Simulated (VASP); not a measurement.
## CsSiI3: single point with LDA

CsSiI3:

```
Cs Si I
1.0
     4.24231    2.44930    3.69117
    -4.24231    2.44930    3.69117
     0.00000   -4.89859    3.69117
Cs Si I
1 1 3
Cartesian
  0.0000 0.0000 0.0112
  0.0000 0.0000 5.1233
  0.0000 2.3145 3.8135
  2.0045 -1.1573 3.8135
  -2.0045 -1.1573 3.8135
```

```yaml
Program: VASP 6.6.1
Task: single point
Functional: LDA
Potentials_or_basis: VASP PAW LDA potentials, release 64 (Cs_sv, Si, I)
Cutoff: 400 eV
k_mesh: 3 × 3 × 3
Occupations: gaussian, width 0.01 eV
Spin: no spin polarisation
Dipole_correction: no
k_mesh_for_the_DOS: 5 × 5 × 5
Occupations_for_the_DOS: tetrahedron
Further_INCAR_settings: ALGO = Normal; EDIFF = 1e-06; NBANDS = 25
```

The valence electrons inside the program's atomic spheres are Cs 6.53; Si 1.51; I 4.30.

Levels at points of the mesh, in eV from the valence-band top:
```tsv
k point	band 13	band 14	band 15	band 16	band 17	band 18	band 19	band 20	band 21	band 22
(0.00, 0.00, 0.00)	-1.85	-1.54	-1.49	-1.49	-1.38	2.59	3.23	3.49	3.49	3.77
```

Run time: 110 s on 1 thread of Intel Xeon 8259CL (shared host), peak memory 0.22 GiB.

Caveat: spin-orbit coupling is left out, which moves the levels of the heavy elements.
